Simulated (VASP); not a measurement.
# RaF2 (Fm-3m) in VASP: notebook

The runs below take RaF2 through single point, electric field gradients, with PBE.

Program: VASP 6.6.1. These are calculated values, not measurements. Logs are shortened: lines on timing, memory, paths and dates and some standing lists are left out, and cuts for length are marked.

## Step 1: The cell of the first run

Symmetry: Fm-3m, No. 225, cubic system. The conventional cell has a = 6.368 Å, b = 6.368 Å, c = 6.368 Å, α = 90.00°, β = 90.00°, γ = 90.00°. Within 3.6 Å of Ra (site symmetry m-3m) lie 8 F at 2.76 Å. Within 3.6 Å of F (site symmetry -43m) lie 4 Ra at 2.76 Å and 6 F at 3.18 Å.

## Step 2: Single point, PBE

File POSCAR:

```
RaF2
1.0
    0.0000000000      3.1840000000      3.1840000000
    3.1840000000      0.0000000000      3.1840000000
    3.1840000000      3.1840000000      0.0000000000
Ra F
1 2
Direct
    0.0000000000      0.0000000000      0.0000000000
    0.2500000000      0.2500000000      0.2500000000
    0.7500000000      0.7500000000      0.7500000000
```

File INCAR.step1:

```
SYSTEM = RaF2
  PREC = Accurate
  ENCUT = 520
  EDIFF = 1E-6
  ISMEAR = -1
  SIGMA = 0.03
  LREAL = .FALSE.
  LASPH = .TRUE.
  NELM = 100
  ALGO = Normal
  ISIF = 2
  LWAVE = .FALSE.
  LCHARG = .TRUE.
  GGA = PE
  NBANDS = 19
```

File KPOINTS.step1:

```
Automatic mesh
0
G
  8 8 8
  0 0 0
```

File INCAR.step2:

```
SYSTEM = RaF2
  PREC = Accurate
  ENCUT = 520
  EDIFF = 1E-6
  ISMEAR = -5
  SIGMA = 0.03
  LREAL = .FALSE.
  LASPH = .TRUE.
  NELM = 100
  ALGO = Normal
  ISIF = 2
  LWAVE = .FALSE.
  LCHARG = .FALSE.
  GGA = PE
  LORBIT = 11
  NBANDS = 19
  NEDOS = 2001
  ICHARG = 11
```

File KPOINTS.step2:

```
Automatic mesh
0
G
  12 12 12
  0 0 0
```

Potentials or basis: VASP PAW PBE potentials, release 64 (Ra_sv, F).

Run with:

```console
cat potpaw_PBE.64/Ra_sv/POTCAR potpaw_PBE.64/F/POTCAR > POTCAR
cp INCAR.step1 INCAR
cp KPOINTS.step1 KPOINTS
mpirun -np 1 vasp_std > vasp.out
cp INCAR.step2 INCAR
cp KPOINTS.step2 KPOINTS
mpirun -np 1 vasp_std > vasp.out
```

OUTCAR:

```text
SYSTEM = RaF2
   PREC = Accurate
   ENCUT = 520
   EDIFF = 1E-6
   ISMEAR = -5
   LREAL = .FALSE.
   LASPH = .TRUE.
   NELM = 100
   ISIF = 2
   GGA = PE
   LORBIT = 11
   ICHARG = 11

 ion  position               nearest neighbor table
   1  0.000  0.000  0.000-   3 2.76   3 2.76   3 2.76   2 2.76   2 2.76   2 2.76   3 2.76   2 2.76

   2  0.250  0.250  0.250-   1 2.76   1 2.76   1 2.76   1 2.76
   3  0.750  0.750  0.750-   1 2.76   1 2.76   1 2.76   1 2.76

  LATTYP: Found a face centered cubic cell.
 ALAT       =     6.3680000000

  Lattice vectors:

 A1 = (   0.0000000000,   3.1840000000,   3.1840000000)
 A2 = (   3.1840000000,   0.0000000000,   3.1840000000)
 A3 = (   3.1840000000,   3.1840000000,   0.0000000000)

Analysis of symmetry for initial positions (statically):
=====================================================================
 Subroutine PRICEL returns:
 Original cell was already a primitive cell.

 Routine SETGRP: Setting up the symmetry group for a
 face centered cubic supercell.

 Subroutine GETGRP returns: Found 48 space group operations
 (whereof 48 operations were pure point group operations)
 out of a pool of 48 trial point group operations.

The static configuration has the point symmetry O_h .

Analysis of symmetry for dynamics (positions and initial velocities):
=====================================================================
 Subroutine PRICEL returns:
 Original cell was already a primitive cell.

 Routine SETGRP: Setting up the symmetry group for a
 face centered cubic supercell.

 Subroutine GETGRP returns: Found 48 space group operations
 (whereof 48 operations were pure point group operations)
 out of a pool of 48 trial point group operations.

The dynamic configuration has the point symmetry O_h .

 Subroutine INISYM returns: Found 48 space group operations
 (whereof 48 operations are pure point group operations),
 and found     1 'primitive' translations

----------------------------------------------------------------------------------------

                                     Primitive cell

  volume of cell :      64.5579

  direct lattice vectors                    reciprocal lattice vectors
     0.000000000  3.184000000  3.184000000    -0.157035176  0.157035176  0.157035176
     3.184000000  0.000000000  3.184000000     0.157035176 -0.157035176  0.157035176
     3.184000000  3.184000000  0.000000000     0.157035176  0.157035176 -0.157035176

  length of vectors
     4.502855983  4.502855983  4.502855983     0.271992903  0.271992903  0.271992903

  position of ions in fractional coordinates (direct lattice)
     0.000000000  0.000000000  0.000000000
     0.250000000  0.250000000  0.250000000
     0.750000000  0.750000000  0.750000000

  ion indices of the primitive-cell ions
   primitive index   ion index
                 1           1
                 2           2
                 3           3

----------------------------------------------------------------------------------------

 KPOINTS: Automatic mesh

Automatic generation of k-mesh.
 Grid dimensions read from file:
 generate k-points for:   12   12   12

 Generating k-lattice:

  Cartesian coordinates                     Fractional coordinates (reciprocal lattice)
    -0.013086265  0.013086265  0.013086265     0.083333333  0.000000000  0.000000000
     0.013086265 -0.013086265  0.013086265     0.000000000  0.083333333  0.000000000
     0.013086265  0.013086265 -0.013086265     0.000000000  0.000000000  0.083333333

  Length of vectors
     0.022666075  0.022666075  0.022666075

  Shift w.r.t. Gamma in fractional coordinates (k-lattice)
     0.000000000  0.000000000  0.000000000

 TETIRR: Found    247 inequivalent tetrahedra from    10368

 Subroutine IBZKPT returns following result:
 ===========================================

 Found     72 irreducible k-points:

 Following reciprocal coordinates:
            Coordinates               Weight
  0.000000  0.000000  0.000000      1.000000
  0.083333  0.000000  0.000000      8.000000
  0.166667  0.000000  0.000000      8.000000
  0.250000  0.000000  0.000000      8.000000
  0.333333  0.000000  0.000000      8.000000
  0.416667  0.000000  0.000000      8.000000
[... 16 lines left out ...]
  0.500000  0.166667  0.000000     24.000000
 -0.416667  0.166667  0.000000     24.000000
 [... further k-points ...]
   k-points           NKPTS =     72   k-points in BZ     NKDIM =     72   number of bands    NBANDS=     19
   number of dos      NEDOS =   2001   number of ions     NIONS =      3
   total plane-waves  NPLWV =  46656
   dimension x,y,z NGX =    36 NGY =   36 NGZ =   36
   dimension x,y,z NGXF=    72 NGYF=   72 NGZF=   72
   ions per type =               1   2
   NGX,Y,Z   is equivalent  to a cutoff of  13.29, 13.29, 13.29 a.u.
   NGXF,Y,Z  is equivalent  to a cutoff of  26.58, 26.58, 26.58 a.u.
 SYSTEM =  RaF2
   PREC   = accura    normal or accurate (medium, high low for compatibility)
   ISTART =      0    job   : 0-new  1-cont  2-samecut
   ICHARG =     11    charge: 1-file 2-atom 10-const
   ISPIN  =      1    spin polarized calculation?
   LNONCOLLINEAR =      F non collinear calculations
   LSORBIT =      F    spin-orbit coupling
   LASPH  =      T    aspherical Exc in radial PAW
   ENCUT  =  520.0 eV  38.22 Ry    6.18 a.u.   8.37  8.37  8.37*2*pi/ulx,y,z
   NELM   =    100;   NELMIN=  2; NELMDL=  0     # of ELM steps
   EDIFF  = 0.1E-05   stopping-criterion for ELM
   LREAL  =      F    real-space projection
   EDIFFG = 0.1E-04   stopping-criterion for IOM
   NSW    =      0    number of steps for IOM
   IBRION =     -1    ionic relax: 0-MD 1-quasi-New 2-CG
   NFREE  =      0    steps in history (QN), initial steepest desc. (CG)
   ISIF   =      2    stress and relaxation
   ISYM   =      2    0-nonsym 1-usesym 2-fastsym
   POTIM  = 0.5000    time-step for ionic-motion
   TEBEG  =    0.0;   TEEND  =   0.0 temperature during run
   PSTRESS=    0.0 pullay stress
   NELECT =      24.0000    total number of electrons
   NUPDOWN=      -1.0000    fix difference up-down
   EMIN   =  10.00;   EMAX   =-10.00  energy-range for DOS
   EFERMI =   0.00;   METHOD = LEGACY
   ISMEAR =    -5;   SIGMA  =   0.03  broadening in eV -4-tet -1-fermi 0-gaus
   EFERMI_NEDOS =   21; number of points for ismear=-14 and -15
   IALGO  =     38    algorithm
   IMIX   =      4    mixing-type and parameters
     AMIX     =   0.40;   BMIX     =  1.00
     AMIX_MAG =   1.60;   BMIX_MAG =  1.00
  volume/ion in A,a.u.               =      21.52       145.22
  Fermi-wavevector in a.u.,A,eV,Ry     =   1.177142  2.224476 18.853093  1.385663
  Thomas-Fermi vector in A             =   2.313494
   LORBIT       =     11    0 simple, 1 ext, 2 COOP (PROOUT), +10 PAW based schemes
   GGA     = PE    functional components
   LHFCALC =     F    Hartree Fock is set to
   AEXX    =    0.0000 exact exchange contribution
   IVDW    =     0    specifies the selected vdW correction
   LEPSILON=     F    determine dielectric tensor
   LRPA    =     F    only Hartree local field effects (RPA)
 non-spin polarized calculation
 Fermi weights with tetrahedron method with Bloechl corrections
  energy-cutoff  :      520.00
  volume of cell :       64.56
 maximum number of plane-waves:      1807
 NGX is ok and might be reduce to    36

 number of electron      24.0000007 magnetization

 Free energy of the ion-electron system (eV)
  ---------------------------------------------------
  ext. energy  EPLUGINS =         0.00000000
  ---------------------------------------------------
  free energy    TOTEN  =       -16.32337057 eV

  energy without entropy =      -16.32337057  energy(sigma->0) =      -16.32337057

 E-fermi :  -0.9681     XC(G=0):  -8.7640

 val. band max:       -0.9806503339   @ k =  -0.2500   0.2500   0.0000
 cond. band min:       5.0734780697   @ k =   0.0000   0.0000   0.0000
 fundamental gap:      6.0541284036
 Fermi energy:        -0.9681004670

 k-point     1 :       0.0000    0.0000    0.0000
  band No.  band energies     occupation
      1     -25.7876      2.00000
      2     -20.0457      2.00000
      3     -19.9863      2.00000
      4      -7.3446      2.00000
      5      -7.3446      2.00000
      6      -7.3446      2.00000
[... 11 lines left out ...]
     18      10.9335      0.00000
     19      11.9795      0.00000

 k-point     2 :       0.0833    0.0000    0.0000
  band No.  band energies     occupation
      1     -25.7806      2.00000
      2     -20.0546      2.00000
      3     -19.9909      2.00000
      4      -7.3704      2.00000
      5      -7.3605      2.00000
      6      -7.3605      2.00000
[... 11 lines left out ...]
     18      10.9450      0.00000
     19      11.8664      0.00000

 k-point     3 :       0.1667    0.0000    0.0000
  band No.  band energies     occupation
      1     -25.7616      2.00000
      2     -20.0793      2.00000
      3     -20.0056      2.00000
      4      -7.4375      2.00000
      5      -7.4032      2.00000
      6      -7.4032      2.00000
[... 11 lines left out ...]
     18      10.9854      0.00000
     19      11.4307      0.00000

 k-point     4 :       0.2500    0.0000    0.0000
  band No.  band energies     occupation
      1     -25.7355      2.00000
      2     -20.1119      2.00000
      3     -20.0276      2.00000
      4      -7.5215      2.00000
      5      -7.4594      2.00000
      6      -7.4594      2.00000
[... 407 lines left out ...]
     18      11.5944      0.00000
     19      12.0533      0.00000

 k-point    23 :       0.5000    0.1667    0.0000
  band No.  band energies     occupation
      1     -25.6731      2.00000
      2     -20.1727      2.00000
      3     -20.0949      2.00000
      4      -7.7109      2.00000
      5      -7.6493      2.00000
      6      -7.5049      2.00000
[... 11 lines left out ...]
     18      11.5422      0.00000
     19      12.2169      0.00000

 k-point    24 :      -0.4167    0.1667    0.0000
  band No.  band energies     occupation
      1     -25.6714      2.00000
      2     -20.1700      2.00000
      3     -20.1013      2.00000
      4      -7.7009      2.00000
      5      -7.6211      2.00000
      6      -7.5560      2.00000
[... 11 lines left out ...]
     18      11.4168      0.00000
     19      11.9944      0.00000

 [... further k-points ...]
[... 5 lines left out ...]
  --------------------------------------------------------------------------------------
  -------------------------------------------------------------------------------------
  Total        0.7301315      0.7301315      0.7301315      0.0000000     -0.0000000      0.0000000
  in kB       18.1201788     18.1201788     18.1201788      0.0000000     -0.0000000      0.0000000
  external PRESSURE =      18.1201788 kB  Pullay stress =       0.0000000 kB

 VOLUME and BASIS-vectors are now :
 -----------------------------------------------------------------------------
  energy-cutoff  :      520.00
  volume of cell :       64.56
      direct lattice vectors                 reciprocal lattice vectors
     0.000000000  3.184000000  3.184000000    -0.157035176  0.157035176  0.157035176
     3.184000000  0.000000000  3.184000000     0.157035176 -0.157035176  0.157035176
     3.184000000  3.184000000  0.000000000     0.157035176  0.157035176 -0.157035176

 POSITION                                       TOTAL-FORCE (eV/Angst)
 -----------------------------------------------------------------------------------
      0.00000      0.00000      0.00000         0.000000     -0.000000     -0.000000
      1.59200      1.59200      1.59200        -0.000000     -0.000000     -0.000000
      4.77600      4.77600      4.77600         0.000000      0.000000      0.000000
 -----------------------------------------------------------------------------------
    total drift:                                0.000000      0.000000      0.000000

  FREE ENERGIE OF THE ION-ELECTRON SYSTEM (eV)
  ---------------------------------------------------
  free  energy   TOTEN  =       -16.3233705696 eV

  energy  without entropy=      -16.3233705696  energy(sigma->0) =      -16.32337057

 total charge

# of ion       s       p       d       f       tot
--------------------------------------------------
    1        1.970   5.342   0.149   0.059   7.519
    2        1.735   4.355   0.000   0.000   6.090
    3        1.735   4.355   0.000   0.000   6.090
--------------------------------------------------
tot          5.441  14.052   0.149   0.059  19.700
```

Wall time 54 s (1 thread of Intel Xeon Platinum 8488C (Sapphire Rapids), shared host); peak memory 0.26 GiB.

What came out:

* Valence electrons inside the program's atomic spheres: Ra 7.52; F 6.09

Caveat: spin-orbit coupling is left out, which moves the levels of the heavy elements.

(Continued in part 2 of 2.)
